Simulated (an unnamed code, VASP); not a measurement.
AlAs in VASP and in the unnamed code

The input INCAR:

```
PREC = Accurate
ENCUT = 400
EDIFF = 1E-8
ISMEAR = -1
SIGMA = 0.05
LREAL = F
LASPH = T
NELM = 120
ALGO = Normal
ISIF = 2
LWAVE = F
LCHARG = F
GGA = PS
LEFG = T
NBANDS = 11
GGA_COMPAT = F
```

Contents of KPOINTS:

```
Automatic mesh
0
Gamma
  10 10 10
```

File POSCAR:

```
AlAs
1.0
    0.0000000000      2.7921466621      2.7921466621
    2.7921466621      0.0000000000      2.7921466621
    2.7921466621      2.7921466621      0.0000000000
Al As
1 1
Direct
    0.0000000000      0.0000000000      0.0000000000
    0.7500000000      0.7500000000      0.7500000000
```

Input for the unnamed code:

```yaml
crystal:
  lattice:
    - [0.0, 2.7921466621, 2.7921466621]
    - [2.7921466621, 0.0, 2.7921466621]
    - [2.7921466621, 2.7921466621, 0.0]
  atoms:
    - { symbol: Al, position: [0.0, 0.0, 0.0] }
    - { symbol: As, position: [0.75, 0.75, 0.75] }
kpoints:
  mp_grid: { grid: [10, 10, 10] }
scf:
  occupations: { method: fermi_dirac, width: 0.05 }
hamiltonian:
  xc: pbesol
  pseudopotentials: { kind: all_electron, datasets: crystal }
output:
  forces: true
  stress: true
  eigenvalues: true
  efg: { contact_densities: true }
```

Change from the starting cell: volume scaled by 0.96, crystal datasets.

Alike in both runs: task electric field gradients; functional PBEsol; k mesh 10 × 10 × 10; occupations fermi-dirac, width 0.05 eV; no spin polarisation.

|  | VASP | unnamed code |
| --- | --- | --- |
| version | VASP 6.6.1 | unnamed code |
| potentials or method | VASP PAW PBE potentials, release 64 (Al, As), cutoff 400 eV | all-electron PAW with datasets made for the crystal, scalar-relativistic |

The unnamed code gave:

* pressure (GPa): 3.8

Problem. Which values does VASP return?

Solution. Pressure (GPa): 4.2.

VASP's potentials were made for PBE, not for PBEsol. The unnamed code ran all-electron here, and VASP with PAW potentials.

Run times:

- unnamed code: 6 s of wall time on 1 thread of an Arm Neoverse V1, started by `dft run input.yaml --threads 1 --pin off --max-ram 3072MiB --backend cpu --events-out ev --progress --plain --runs-dir out`.

Each time is that of a single run on a shared host, so it is rough. A time includes anything else that the run computed. The unnamed code was a development build.
